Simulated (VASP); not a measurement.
# Cd15S16 (a cell with a defect) in VASP: single point with PBE

Aim: the single point of Cd15S16 (a cell with a defect) with PBE.

Program: VASP 6.6.1. These are calculated values, not measurements. Logs are shortened: lines on timing, memory, paths and dates and some standing lists are left out, and cuts for length are marked.

### 1 The cell of the first run

The cell holds a defect, 31 atoms: a = 8.300 Å, b = 8.300 Å, c = 13.474 Å, α = 90.00°, β = 90.00°, γ = 120.00°.

### 2 Single point, PBE (atoms taken out, then relaxed in part)

INCAR

```
PREC = Accurate
ENCUT = 520
EDIFF = 1E-7
ISMEAR = -1
SIGMA = 0.01
LREAL = Auto
LASPH = T
NELM = 80
ALGO = Normal
ISIF = 2
LWAVE = F
LCHARG = T
GGA = PE
LELF = T
LVHAR = T
NELECT = 278.0
NBANDS = 159
```

KPOINTS

```
regular mesh
0
Gamma
  3 3 2
```

POSCAR

```
Cd15S16
1.0
    8.3000000000      0.0000000000      0.0000000000
   -4.1500000000      7.1880108514      0.0000000000
    0.0000000000      0.0000000000     13.4740000000
Cd S
15 16
Direct
    0.1666666667      0.3333333333      0.5009497554
    0.1834551701      0.8417275850     -0.0092559994
    0.1673877001      0.8336938501      0.5008358806
    0.6582724150      0.3165448299     -0.0092559994
    0.6663061499      0.3326122999      0.5008358806
    0.6582724150      0.8417275850     -0.0092559994
    0.6663061499      0.8336938501      0.5008358806
    0.3272322452      0.1727677548      0.2428752190
    0.3323875595      0.1676124405      0.7621574798
    0.3272322452      0.6544644903      0.2428752190
    0.3323875595      0.6647751190      0.7621574798
    0.8455355097      0.1727677548      0.2428752190
    0.8352248810      0.1676124405      0.7621574798
    0.8333333333      0.6666666667      0.2421203950
    0.8333333333      0.6666666667      0.7550977248
    0.1666666667      0.3333333333      0.1760691393
    0.1666666667      0.3333333333      0.6880767988
    0.1692054108      0.8346027054      0.1864021510
    0.1682594280      0.8341297140      0.6890283872
    0.6653972946      0.3307945892      0.1864021510
    0.6658702860      0.3317405720      0.6890283872
    0.6653972946      0.8346027054      0.1864021510
    0.6658702860      0.8341297140      0.6890283872
    0.3333592961      0.1666407039      0.4361987033
    0.3220925341      0.1779074659      0.9452119393
    0.3333592961      0.6667185923      0.4361987033
    0.3220925341      0.6441850681      0.9452119393
    0.8332814077      0.1666407039      0.4361987033
    0.8558149319      0.1779074659      0.9452119393
    0.8333333333      0.6666666667      0.4355835915
    0.8333333333      0.6666666667      0.9417413131
```

Potentials or basis: VASP PAW PBE potentials, release 64 (Cd, S).

The run is started by

```bash
$ cat potpaw_PBE.64/Cd/POTCAR potpaw_PBE.64/S/POTCAR > POTCAR
$ mpirun -np 1 vasp_std > vasp.out
```

OUTCAR:

```text
PREC = Accurate
   ENCUT = 520
   EDIFF = 1E-7
   ISMEAR = -1
   LREAL = Auto
   LASPH = T
   NELM = 80
   ISIF = 2
   GGA = PE
   NELECT = 278.0

 ion  position               nearest neighbor table
   1  0.167  0.333  0.501-  17 2.52  24 2.55  26 2.55  28 2.55
   2  0.183  0.842  0.991-  25 2.51  27 2.51  31 2.60  18 2.64
   3  0.167  0.834  0.501-  19 2.54  24 2.55  26 2.55  30 2.56
   4  0.658  0.317  0.991-  25 2.51  29 2.51  31 2.60  20 2.64
   5  0.666  0.333  0.501-  21 2.54  28 2.55  24 2.55  30 2.56
   6  0.658  0.842  0.991-  29 2.51  27 2.51  31 2.60  22 2.64
   7  0.666  0.834  0.501-  23 2.54  28 2.55  26 2.55  30 2.56
   8  0.327  0.173  0.243-  16 2.48  18 2.55  20 2.55  24 2.61
   9  0.332  0.168  0.762-  25 2.47  17 2.58  19 2.59  21 2.59
  10  0.327  0.654  0.243-  16 2.48  22 2.55  18 2.55  26 2.61
  11  0.332  0.665  0.762-  27 2.47  17 2.58  23 2.59  19 2.59
  12  0.846  0.173  0.243-  16 2.48  22 2.55  20 2.55  28 2.61
  13  0.835  0.168  0.762-  29 2.47  17 2.58  23 2.59  21 2.59
  14  0.833  0.667  0.242-  22 2.53  20 2.53  18 2.53  30 2.61
  15  0.833  0.667  0.755-  31 2.51  23 2.57  21 2.57  19 2.57
  16  0.167  0.333  0.176-  10 2.48   8 2.48  12 2.48
  17  0.167  0.333  0.688-   1 2.52   9 2.58  11 2.58  13 2.58
  18  0.169  0.835  0.186-  14 2.53   8 2.55  10 2.55   2 2.64
  19  0.168  0.834  0.689-   3 2.54  15 2.57   9 2.59  11 2.59
  20  0.665  0.331  0.186-  14 2.53   8 2.55  12 2.55   4 2.64
  21  0.666  0.332  0.689-   5 2.54  15 2.57  13 2.59   9 2.59
  22  0.665  0.835  0.186-  14 2.53  12 2.55  10 2.55   6 2.64
  23  0.666  0.834  0.689-   7 2.54  15 2.57  13 2.59  11 2.59
  24  0.333  0.167  0.436-   3 2.55   5 2.55   1 2.55   8 2.61
  25  0.322  0.178  0.945-   9 2.47   2 2.51   4 2.51
  26  0.333  0.667  0.436-   3 2.55   7 2.55   1 2.55  10 2.61
  27  0.322  0.644  0.945-  11 2.47   6 2.51   2 2.51
  28  0.833  0.167  0.436-   7 2.55   5 2.55   1 2.55  12 2.61
  29  0.856  0.178  0.945-  13 2.47   6 2.51   4 2.51
  30  0.833  0.667  0.436-   5 2.56   7 2.56   3 2.56  14 2.61
  31  0.833  0.667  0.942-  15 2.51   6 2.60   4 2.60   2 2.60

  LATTYP: Found a hexagonal cell.
 ALAT       =     8.3000000000
 C/A-ratio  =     1.6233734940

  Lattice vectors:

 A1 = (   8.3000000000,   0.0000000000,   0.0000000000)
 A2 = (  -4.1500000000,   7.1880108514,   0.0000000000)
 A3 = (   0.0000000000,   0.0000000000,  13.4740000000)

Analysis of symmetry for initial positions (statically):
=====================================================================
 Subroutine PRICEL returns:
 Original cell was already a primitive cell.

 Routine SETGRP: Setting up the symmetry group for a
 hexagonal supercell.

 Subroutine GETGRP returns: Found  6 space group operations
 (whereof  2 operations were pure point group operations)
 out of a pool of 24 trial point group operations.

The static configuration has the point symmetry C_1h.
 The point group associated with its full space group is C_3v.

Analysis of symmetry for dynamics (positions and initial velocities):
=====================================================================
 Subroutine PRICEL returns:
 Original cell was already a primitive cell.

 Routine SETGRP: Setting up the symmetry group for a
 hexagonal supercell.

 Subroutine GETGRP returns: Found  6 space group operations
 (whereof  2 operations were pure point group operations)
 out of a pool of 24 trial point group operations.

The dynamic configuration has the point symmetry C_1h.
 The point group associated with its full space group is C_3v.

 Subroutine INISYM returns: Found  6 space group operations
 (whereof  2 operations are pure point group operations),
 and found     1 'primitive' translations

----------------------------------------------------------------------------------------

                                     Primitive cell

  volume of cell :     803.8654

  direct lattice vectors                    reciprocal lattice vectors
     8.300000000  0.000000000  0.000000000     0.120481928  0.069560273  0.000000000
    -4.150000000  7.188010851  0.000000000     0.000000000  0.139120547  0.000000000
     0.000000000  0.000000000 13.474000000     0.000000000  0.000000000  0.074217011

  length of vectors
     8.300000000  8.300000000 13.474000000     0.139120547  0.139120547  0.074217011

  position of ions in fractional coordinates (direct lattice)
     0.166666667  0.333333333  0.500949755
     0.183455170  0.841727585  0.990744001
     0.167387700  0.833693850  0.500835881
     0.658272415  0.316544830  0.990744001
     0.666306150  0.332612300  0.500835881
     0.658272415  0.841727585  0.990744001
[... 23 lines left out ...]
     0.833333333  0.666666667  0.435583591
     0.833333333  0.666666667  0.941741313

  ion indices of the primitive-cell ions
   primitive index   ion index
                 1           1
                 2           2
                 3           3
                 4           4
                 5           5
                 6           6
[... 23 lines left out ...]
                30          30
                31          31

----------------------------------------------------------------------------------------

 KPOINTS: regular mesh

Automatic generation of k-mesh.
 Grid dimensions read from file:
 generate k-points for:    3    3    2

 Generating k-lattice:

  Cartesian coordinates                     Fractional coordinates (reciprocal lattice)
     0.040160643  0.023186758  0.000000000     0.333333333  0.000000000  0.000000000
     0.000000000  0.046373516  0.000000000     0.000000000  0.333333333  0.000000000
     0.000000000  0.000000000  0.037108505     0.000000000  0.000000000  0.500000000

  Length of vectors
     0.046373516  0.046373516  0.037108505

  Shift w.r.t. Gamma in fractional coordinates (k-lattice)
     0.000000000  0.000000000  0.000000000

 Subroutine IBZKPT returns following result:
 ===========================================

 Found      6 irreducible k-points:

 Following reciprocal coordinates:
            Coordinates               Weight
  0.000000  0.000000  0.000000      1.000000
  0.333333  0.000000  0.000000      6.000000
  0.333333  0.333333  0.000000      2.000000
  0.000000  0.000000  0.500000      1.000000
  0.333333  0.000000  0.500000      6.000000
  0.333333  0.333333  0.500000      2.000000
   k-points           NKPTS =      6   k-points in BZ     NKDIM =      6   number of bands    NBANDS=    159
   number of dos      NEDOS =    301   number of ions     NIONS =     31
   total plane-waves  NPLWV = 409600
   dimension x,y,z NGX =    64 NGY =   64 NGZ =  100
   dimension x,y,z NGXF=   128 NGYF=  128 NGZF=  200
   ions per type =              15  16
   NGX,Y,Z   is equivalent  to a cutoff of  12.82, 12.82, 12.34 a.u.
   NGXF,Y,Z  is equivalent  to a cutoff of  25.64, 25.64, 24.68 a.u.
 SYSTEM =  unknown system
   PREC   = accura    normal or accurate (medium, high low for compatibility)
   ISTART =      0    job   : 0-new  1-cont  2-samecut
   ICHARG =      2    charge: 1-file 2-atom 10-const
   ISPIN  =      1    spin polarized calculation?
   LNONCOLLINEAR =      F non collinear calculations
   LSORBIT =      F    spin-orbit coupling
   LASPH  =      T    aspherical Exc in radial PAW
   ENCUT  =  520.0 eV  38.22 Ry    6.18 a.u.  15.43 15.43 25.05*2*pi/ulx,y,z
   NELM   =     80;   NELMIN=  2; NELMDL= -5     # of ELM steps
   EDIFF  = 0.1E-06   stopping-criterion for ELM
   LREAL  =      T    real-space projection
   EDIFFG = 0.1E-05   stopping-criterion for IOM
   NSW    =      0    number of steps for IOM
   IBRION =     -1    ionic relax: 0-MD 1-quasi-New 2-CG
   NFREE  =      0    steps in history (QN), initial steepest desc. (CG)
   ISIF   =      2    stress and relaxation
   ISYM   =      2    0-nonsym 1-usesym 2-fastsym
   POTIM  = 0.5000    time-step for ionic-motion
   TEBEG  =    0.0;   TEEND  =   0.0 temperature during run
   PSTRESS=    0.0 pullay stress
   NELECT =     278.0000    total number of electrons
   NUPDOWN=      -1.0000    fix difference up-down
   EMIN   =  10.00;   EMAX   =-10.00  energy-range for DOS
   EFERMI =   0.00;   METHOD = LEGACY
   ISMEAR =    -1;   SIGMA  =   0.01  broadening in eV -4-tet -1-fermi 0-gaus
   EFERMI_NEDOS =   21; number of points for ismear=-14 and -15
   IALGO  =     38    algorithm
   IMIX   =      4    mixing-type and parameters
     AMIX     =   0.40;   BMIX     =  1.00
     AMIX_MAG =   1.60;   BMIX_MAG =  1.00
  volume/ion in A,a.u.               =      25.93       174.99
  Fermi-wavevector in a.u.,A,eV,Ry     =   1.149111  2.171505 17.965895  1.320456
  Thomas-Fermi vector in A             =   2.285782
   LORBIT       =      0    0 simple, 1 ext, 2 COOP (PROOUT), +10 PAW based schemes
   GGA     = PE    functional components
   LHFCALC =     F    Hartree Fock is set to
   AEXX    =    0.0000 exact exchange contribution
   IVDW    =     0    specifies the selected vdW correction
   LEPSILON=     F    determine dielectric tensor
   LRPA    =     F    only Hartree local field effects (RPA)
 non-spin polarized calculation
  energy-cutoff  :      520.00
  volume of cell :      803.87
 maximum number of plane-waves:     21722
 NGX is ok and might be reduce to    64

 number of electron     278.0000011 magnetization

 Free energy of the ion-electron system (eV)
  ---------------------------------------------------
  ext. energy  EPLUGINS =         0.00000000
  ---------------------------------------------------
  free energy    TOTEN  =       -91.54509058 eV

  energy without entropy =      -91.54509058  energy(sigma->0) =      -91.54509058

 E-fermi :   1.6102     XC(G=0):  -8.9866

 val. band max:        1.3428819577   @ k =   0.0000   0.0000   0.0000
 cond. band min:       2.2854401873   @ k =   0.0000   0.0000   0.0000
 fundamental gap:      0.9425582297
 Fermi energy:         1.6102451150

 k-point     1 :       0.0000    0.0000    0.0000
  band No.  band energies     occupation
      1     -11.3489      2.00000
      2     -11.0972      2.00000
      3     -11.0127      2.00000
      4     -11.0032      2.00000
      5     -11.0032      2.00000
      6     -10.9268      2.00000
[... 143 lines left out ...]
    150       4.7697      0.00000
    151       4.7697      0.00000

 k-point     2 :       0.3333    0.0000    0.0000
  band No.  band energies     occupation
      1     -11.2661      2.00000
      2     -11.0949      2.00000
      3     -11.0392      2.00000
      4     -11.0097      2.00000
      5     -11.0043      2.00000
      6     -10.9245      2.00000
[... 143 lines left out ...]
    150       5.0174      0.00000
    151       5.1809      0.00000

 k-point     3 :       0.3333    0.3333    0.0000
  band No.  band energies     occupation
      1     -11.1514      2.00000
      2     -11.1384      2.00000
      3     -11.1249      2.00000
      4     -10.9695      2.00000
      5     -10.9615      2.00000
      6     -10.9613      2.00000
[... 143 lines left out ...]
    150       5.3649      0.00000
    151       5.5181      0.00000

 k-point     4 :       0.0000    0.0000    0.5000
  band No.  band energies     occupation
      1     -11.3431      2.00000
      2     -11.1152      2.00000
      3     -11.0122      2.00000
      4     -11.0026      2.00000
      5     -11.0026      2.00000
      6     -10.9131      2.00000
[... 143 lines left out ...]
    150       4.7670      0.00000
    151       4.7670      0.00000

 k-point     5 :       0.3333    0.0000    0.5000
  band No.  band energies     occupation
      1     -11.2616      2.00000
      2     -11.0932      2.00000
      3     -11.0517      2.00000
      4     -11.0094      2.00000
      5     -11.0037      2.00000
      6     -10.9274      2.00000
[... 143 lines left out ...]
    150       5.0259      0.00000
    151       5.3741      0.00000

 k-point     6 :       0.3333    0.3333    0.5000
  band No.  band energies     occupation
      1     -11.1482      2.00000
      2     -11.1359      2.00000
      3     -11.1238      2.00000
      4     -10.9761      2.00000
      5     -10.9668      2.00000
      6     -10.9624      2.00000
[... 143 lines left out ...]
    150       5.5779      0.00000
    151       5.6274      0.00000
 [bands above 151 left out]

------------------------ aborting loop because EDIFF is reached ----------------------------------------

  FORCE on cell =-STRESS in cart. coord.  units (eV):
  Direction    XX          YY          ZZ          XY          YZ          ZX
  --------------------------------------------------------------------------------------
  -------------------------------------------------------------------------------------
  Total       19.7705229     19.7705229     20.4097091      0.0000000      0.0000000     -0.0000000
  in kB       39.4044599     39.4044599     40.6784164      0.0000000      0.0000000     -0.0000000
  external PRESSURE =      39.8291121 kB  Pullay stress =       0.0000000 kB

 VOLUME and BASIS-vectors are now :
 -----------------------------------------------------------------------------
  energy-cutoff  :      520.00
  volume of cell :      803.87
      direct lattice vectors                 reciprocal lattice vectors
     8.300000000  0.000000000  0.000000000     0.120481928  0.069560273  0.000000000
    -4.150000000  7.188010851  0.000000000     0.000000000  0.139120547  0.000000000
     0.000000000  0.000000000 13.474000000     0.000000000  0.000000000  0.074217011

 POSITION                                       TOTAL-FORCE (eV/Angst)
 -----------------------------------------------------------------------------------
      0.00000      2.39600      6.74980         0.000000     -0.000000     -0.013982
     -1.97049      6.05035     13.34928        -0.003946     -0.002278     -0.003303
     -2.07051      5.99260      6.74826        -0.009132     -0.005273     -0.014554
      4.15000      2.27533     13.34928         0.000000      0.004556     -0.003303
      4.15000      2.39082      6.74826         0.000000      0.010545     -0.014554
      1.97049      6.05035     13.34928         0.003946     -0.002278     -0.003303
[... 23 lines left out ...]
      4.15000      4.79201      5.86905         0.000000     -0.000000      0.009442
      4.15000      4.79201     12.68902         0.000000     -0.000000      0.031672
 -----------------------------------------------------------------------------------
    total drift:                               -0.000001     -0.000001     -0.020750

  FREE ENERGIE OF THE ION-ELECTRON SYSTEM (eV)
  ---------------------------------------------------
  free  energy   TOTEN  =       -91.5450905804 eV

  energy  without entropy=      -91.5450905804  energy(sigma->0) =      -91.54509058
```

Wall time 21 min (1 thread of Intel Xeon Platinum 8488C (Sapphire Rapids), shared host); peak memory 1.1 GiB.

Results:

```
Free energy   : -91.5451 eV
Largest force : 0.064 eV/Å
```

Forces on the atoms (eV/Å):
```
Cd   0.000  0.000 -0.014
Cd  -0.004 -0.002 -0.003
Cd  -0.009 -0.005 -0.015
Cd   0.000  0.005 -0.003
Cd   0.000  0.011 -0.015
Cd   0.004 -0.002 -0.003
Cd   0.009 -0.005 -0.015
Cd   0.000  0.000  0.010
Cd   0.011 -0.006 -0.022
Cd   0.000  0.000  0.010
Cd   0.000  0.013 -0.022
Cd   0.000  0.000  0.010
Cd  -0.011 -0.006 -0.022
Cd   0.000  0.000 -0.021
Cd   0.000  0.000 -0.007
S    0.000  0.000 -0.045
S    0.000  0.000  0.006
S    0.003  0.002  0.000
S    0.003  0.002  0.010
S    0.000 -0.003  0.000
S    0.000 -0.004  0.010
S   -0.003  0.002  0.000
S   -0.003  0.002  0.010
S    0.003 -0.002 -0.001
S   -0.046  0.027  0.035
S    0.000  0.004 -0.001
S    0.000 -0.053  0.035
S   -0.003 -0.002 -0.001
S    0.046  0.027  0.035
S    0.000  0.000  0.009
S    0.000  0.000  0.032
```

Caveat: the cell carries a net charge on a neutralising background, which shifts energy and pressure; the cell differs from its parent crystal (atoms taken out, then relaxed in part); the cell is charged against a uniform background, so pressure and absolute levels hang on convention.
